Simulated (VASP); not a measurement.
The system is SbAu (zincblende type).

```
Au Sb
1.0
     0.00000    3.11088    3.11088
     3.11088    0.00000    3.11088
     3.11088    3.11088    0.00000
Au Sb
1 1
Direct
  0.00000 0.00000 0.00000
  0.25000 0.25000 0.25000
```

Base run:

```yaml
Program: VASP 6.6.1
Functional: PBEsol
Potentials_or_basis: VASP PAW PBE potentials, release 64 (Au, Sb)
Cutoff: 500 eV
k_mesh: 10 × 10 × 10
Occupations: fermi-dirac, width 0.08 eV
Spin: no spin polarisation
```

Its results: band gap on the k mesh zero (bands 8 and 9 overlap by 3.68 eV); pressure -3.4 GPa.

Question: The run is repeated on the same cell with these changes: functional from PBEsol to r2SCAN; cutoff from 500 eV to 550 eV. What comes out?

Answer: Band gap on the k mesh zero (bands 8 and 9 overlap by 3.83 eV); pressure -2.4 GPa.

Caveats: the PAW data sets were made with another functional, which shifts forces and pressure a little; spin-orbit coupling is left out, which moves the levels of the heavy elements; the cell stands under tension (at least some runs).

Wall-clock times with 2 atoms in the input: PBEsol single point, 21 s; r2SCAN single point, 3.2 min. They ran on one MPI rank of Intel Xeon 8481C. Launch command: `mpirun -np 1 vasp_std > vasp.out`. The times give a sense of scale, and aren't a controlled comparison. The hosts were shared with other jobs.
